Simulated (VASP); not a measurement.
# GaSb in VASP: relaxation of the atoms with PBE+D3(BJ)

Aim: the relaxation of the atoms of GaSb with PBE+D3(BJ).

All numbers are computed with VASP 6.6.1; they aren't measurements. Logs are shortened: lines on timing, memory, paths and dates and some standing lists are left out, and cuts for length are marked.

## (1) The cell of the first run

The cell holds a slab with vacuum, 4 atoms: a = 4.349 Å, b = 4.349 Å, c = 18.910 Å, α = 90.00°, β = 90.00°, γ = 120.00°.

## (2) Relaxation of the atoms, PBE+D3(BJ) (layers slid over each other)

INCAR reads:

```
ALGO = Normal ; DIPOL = 0.5 0.5 0.350
EDIFF = 1E-7 ; EDIFFG = -0.003
ENCUT = 450 ; GGA = PE
GGA_COMPAT = False ; IBRION = 2
IDIPOL = 3 ; ISIF = 2
ISMEAR = 0 ; IVDW = 12
LASPH = True ; LCHARG = False
LDIPOL = True ; LREAL = False
LWAVE = False ; NELM = 120
NELMDL = -8 ; NELMIN = 4
NSW = 40 ; PREC = Accurate
SIGMA = 0.05
```

KPOINTS reads:

```
k-points
0
Gamma
  6 6 1
```

POSCAR reads:

```
GaSb
1.0
    4.3491655765      0.0000000000      0.0000000000
   -2.1745827882      3.7664878745      0.0000000000
    0.0000000000      0.0000000000     18.9102903910
Ga Sb
2 2
Selective dynamics
Direct
    0.3333333333      0.6666666667      0.2849691071  F F T
    0.1666666667      1.6666666667      0.4611278549  F F T
    0.6666666667      0.3333333333      0.2379656741  F F F
    0.5000000000      1.3333333333      0.4140028005  F F T
```

Potentials or basis: VASP PAW PBE potentials, release 64 (Ga_d, Sb).

Run with:

```
$ cat potpaw_PBE.64/Ga_d/POTCAR potpaw_PBE.64/Sb/POTCAR > POTCAR
$ mpirun -np 1 vasp_std > vasp.out
```

OUTCAR:

```text
EDIFF = 1E-7
   EDIFFG = -0.003
   ENCUT = 450
   GGA = PE
   IBRION = 2
   ISIF = 2
   ISMEAR = 0
   IVDW = 12
   LASPH = True
   LREAL = False
   NELM = 120
   NELMDL = -8
   NELMIN = 4
   NSW = 40
   PREC = Accurate
 IVDW          = 12

 ion  position               nearest neighbor table
   1  0.333  0.667  0.285-   3 2.66   3 2.66   3 2.66   4 3.10
   2  0.167  0.667  0.461-   4 2.66   4 2.66   4 2.66
   3  0.667  0.333  0.238-   1 2.66   1 2.66   1 2.66   4 3.41
   4  0.500  0.333  0.414-   2 2.66   2 2.66   2 2.66   1 3.10   3 3.41

  LATTYP: Found a hexagonal cell.
 ALAT       =     4.3491655765
 C/A-ratio  =     4.3480272384

  Lattice vectors:

 A1 = (   4.3491655765,   0.0000000000,   0.0000000000)
 A2 = (  -2.1745827882,   3.7664878745,   0.0000000000)
 A3 = (   0.0000000000,   0.0000000000,  18.9102903910)

Analysis of symmetry for initial positions (statically):
=====================================================================
 Subroutine PRICEL returns:
 Original cell was already a primitive cell.

 Routine SETGRP: Setting up the symmetry group for a
 hexagonal supercell.

 Subroutine GETGRP returns: Found  1 space group operations
 (whereof  1 operations were pure point group operations)
 out of a pool of 24 trial point group operations.

The static configuration has the point symmetry C_1 .

Analysis of symmetry for dynamics (positions and initial velocities):
=====================================================================
 Subroutine PRICEL returns:
 Original cell was already a primitive cell.

 Routine SETGRP: Setting up the symmetry group for a
 hexagonal supercell.

 Subroutine GETGRP returns: Found  1 space group operations
 (whereof  1 operations were pure point group operations)
 out of a pool of 24 trial point group operations.

The dynamic configuration has the point symmetry C_1 .

Analysis of constrained symmetry for selective dynamics:
=====================================================================
 Subroutine PRICEL returns:
 Original cell was already a primitive cell.

 Routine SETGRP: Setting up the symmetry group for a
 hexagonal supercell.

 Subroutine GETGRP returns: Found  1 space group operations
 (whereof  1 operations were pure point group operations)
[... 129 lines left out ...]
   IVDW    =    12    specifies the selected vdW correction
   LEPSILON=     F    determine dielectric tensor
   LRPA    =     F    only Hartree local field effects (RPA)
 conjugate gradient relaxation of ions
 non-spin polarized calculation
 Gauss-broadening in eV      SIGMA  =   0.05
  energy-cutoff  :      450.00
  volume of cell :      309.77
 maximum number of plane-waves:      6743
   NGX = 15   NGY = 15   NGZ = 65

--------------------------------------- Ionic step        1  -------------------------------------------

 number of electron      36.0000030 magnetization

 Free energy of the ion-electron system (eV)
  ---------------------------------------------------
  ext. energy  EPLUGINS =         0.00000000
  ---------------------------------------------------
  free energy    TOTEN  =       -13.19851872 eV

  energy without entropy =      -13.19771736  energy(sigma->0) =      -13.19811804

------------------------ aborting loop because EDIFF is reached ----------------------------------------

 Edisp (eV)   -0.91696

 E8    (eV) :    -0.4483
[... 111 lines left out ...]
  FREE ENERGIE OF THE ION-ELECTRON SYSTEM (eV)
  ---------------------------------------------------
  free  energy   TOTEN  =       -14.1891214905 eV

  energy  without entropy=      -14.1882348968  energy(sigma->0) =      -14.18867819

 dipolmoment           0.000000      0.000000     -0.000107 electrons x Angstroem

[... ionic steps 4 to 11 ...]

--------------------------------------- Ionic step       12  -------------------------------------------

 number of electron      36.0000037 magnetization

------------------------ aborting loop because EDIFF is reached ----------------------------------------

 vacuum level on the upper side and lower side of the slab       (xc-potential included)         0.010        -0.055

 Edisp (eV)   -0.93792

 E8    (eV) :    -0.4593

  FORCE on cell =-STRESS in cart. coord.  units (eV):
  Direction    XX          YY          ZZ          XY          YZ          ZX
  --------------------------------------------------------------------------------------
  -------------------------------------------------------------------------------------
  Total      -0.39234    -0.87369    -0.08134     0.12033     0.27202    -0.52365
  in kB      -2.02925    -4.51886    -0.42071     0.62237     1.40690    -2.70839
  external pressure =       -2.32 kB  Pullay stress =        0.00 kB
[... 67 lines left out ...]
--------------------------------------- Ionic step       14  -------------------------------------------

 number of electron      36.0000037 magnetization

 dipolmoment           0.000000      0.000000      0.006336 electrons x Angstroem

 Free energy of the ion-electron system (eV)
  ---------------------------------------------------
  ext. energy  EPLUGINS =         0.00000000
  ---------------------------------------------------
  free energy    TOTEN  =       -13.30485410 eV

  energy without entropy =      -13.30444412  energy(sigma->0) =      -13.30464911

 E-fermi :  -0.8903     XC(G=0):  -4.0618

 val. band max:       -0.9483241610   @ k =   0.5000   0.5000   0.0000
 cond. band min:      -0.8321521682   @ k =   0.5000  -0.0000   0.0000
 fundamental gap:      0.1161719928
 Fermi energy:        -0.8903197086

 k-point     1 :       0.0000    0.0000    0.0000
  band No.  band energies     occupation
      1     -15.8898      2.00000
      2     -15.8799      2.00000
      3     -15.8658      2.00000
      4     -15.8555      2.00000
      5     -15.8385      2.00000
      6     -15.5106      2.00000
[... 489 lines left out ...]
     21       2.0144      0.00000
     22       3.5373      0.00000

------------------------ aborting loop because EDIFF is reached ----------------------------------------

 vacuum level on the upper side and lower side of the slab       (xc-potential included)        -0.052        -0.132

 Edisp (eV)   -0.93800

 E8    (eV) :    -0.4593

  FORCE on cell =-STRESS in cart. coord.  units (eV):
  Direction    XX          YY          ZZ          XY          YZ          ZX
  --------------------------------------------------------------------------------------
  -------------------------------------------------------------------------------------
  Total      -0.38666    -0.86622    -0.06166     0.12150     0.27031    -0.52271
  in kB      -1.99985    -4.48019    -0.31893     0.62842     1.39808    -2.70352
  external pressure =       -2.27 kB  Pullay stress =        0.00 kB
[... 19 lines left out ...]
  FREE ENERGIE OF THE ION-ELECTRON SYSTEM (eV)
  ---------------------------------------------------
  free  energy   TOTEN  =       -14.2428590895 eV

  energy  without entropy=      -14.2424491107  energy(sigma->0) =      -14.24265410

 reached required accuracy - stopping structural energy minimisation

 vacuum level on the upper side and lower side of the slab         3.332         3.250
```

OSZICAR:

```text
N       E                     dE             d eps       ncg     rms          rms(c)
DAV:   1     0.199928721606E+03    0.19993E+03   -0.14522E+04   976   0.132E+03
DAV:   2     0.439942355978E+01   -0.19553E+03   -0.19145E+03  1044   0.287E+02
DAV:   3    -0.126523528583E+02   -0.17052E+02   -0.16677E+02  1038   0.909E+01
[... 189 lines left out ...]
       N       E                     dE             d eps       ncg     rms          rms(c)
DAV:   1    -0.133048195860E+02    0.11474E-03   -0.13568E-02   922   0.679E-01    0.800E-03
DAV:   2    -0.133048534690E+02   -0.33883E-04   -0.34450E-04  1392   0.126E-01    0.293E-03
DAV:   3    -0.133048541007E+02   -0.63169E-06   -0.10294E-05  1344   0.230E-02    0.205E-03
DAV:   4    -0.133048540999E+02    0.77125E-09   -0.90468E-07   854   0.699E-03
  14 F= -.14242859E+02 E0= -.14242654E+02  d E =-.829903E-05
```

Wall time 48 min (1 thread of Intel Xeon 8259CL, shared host); peak memory 0.43 GiB.

What came out:

| Item | Value |
| --- | --- |
| Free energy | -14.2429 eV |
| Energy gained by relaxing | 31.8 meV/atom |
| Ionic steps | 14 |
| Band gap on the k mesh | zero (bands 18 and 19 overlap by 0.21 eV) |
| Dispersion energy per atom | -0.234 eV |

Step by step:
```
step  energy change (eV)  largest force on free atoms (eV/Å)  pressure (GPa)
   1              0.0000                              0.5009           -0.14
   2             -0.0204                              0.4730           -0.19
   3             -0.0736                              0.3883           -0.32
   4             -0.1224                              0.0963           -0.42
   5             -0.1226                              0.0825           -0.42
   6             -0.1226                              0.0885           -0.42
   7             -0.1243                              0.0728           -0.38
   8             -0.1265                              0.0488           -0.29
   9             -0.1245                              0.1216           -0.10
  10             -0.1269                              0.0505           -0.24
  11             -0.1274                              0.0079           -0.23
  12             -0.1274                              0.0068           -0.23
  13             -0.1274                              0.0064           -0.23
  14             -0.1274                              0.0011           -0.23
```

Final structure:
```yaml
crystal:
  lattice:
    - [4.34917, 0.00000, 0.00000]
    - [-2.17458, 3.76649, 0.00000]
    - [0.00000, 0.00000, 18.91029]
  atoms:
    - { symbol: Ga, position: [0.33333, 0.66667, 0.29245] }
    - { symbol: Ga, position: [0.16667, 0.66667, 0.46398] }
    - { symbol: Sb, position: [0.66667, 0.33333, 0.23797] }
    - { symbol: Sb, position: [0.50000, 0.33333, 0.39919] }
```

Levels at points of the mesh, in eV from the Fermi level:
| k point | band 14 | band 15 | band 16 | band 17 | band 18 | band 19 | band 20 | band 21 | band 22 |
| --- | --- | --- | --- | --- | --- | --- | --- | --- | --- |
| (0.00, 0.00, 0.00) | -2.43 | -1.30 | -0.69 | -0.55 | 0.15 | 0.69 | 1.09 | 2.01 | 2.74 |
| (0.50, 0.00, 0.00) | -5.59 | -2.84 | -2.30 | -1.26 | -1.18 | 0.06 | 1.25 | 2.01 | 2.79 |
| (0.00, 0.50, 0.00) | -5.40 | -3.17 | -2.03 | -1.58 | -0.93 | 0.41 | 1.19 | 2.19 | 2.56 |
| (0.50, 0.50, 0.00) | -5.25 | -3.04 | -2.22 | -1.34 | -0.79 | -0.06 | 1.17 | 2.20 | 3.25 |

Caveat: the cell differs from its parent crystal (layers slid over each other); spin-orbit coupling is left out, which moves the levels of the heavy elements.
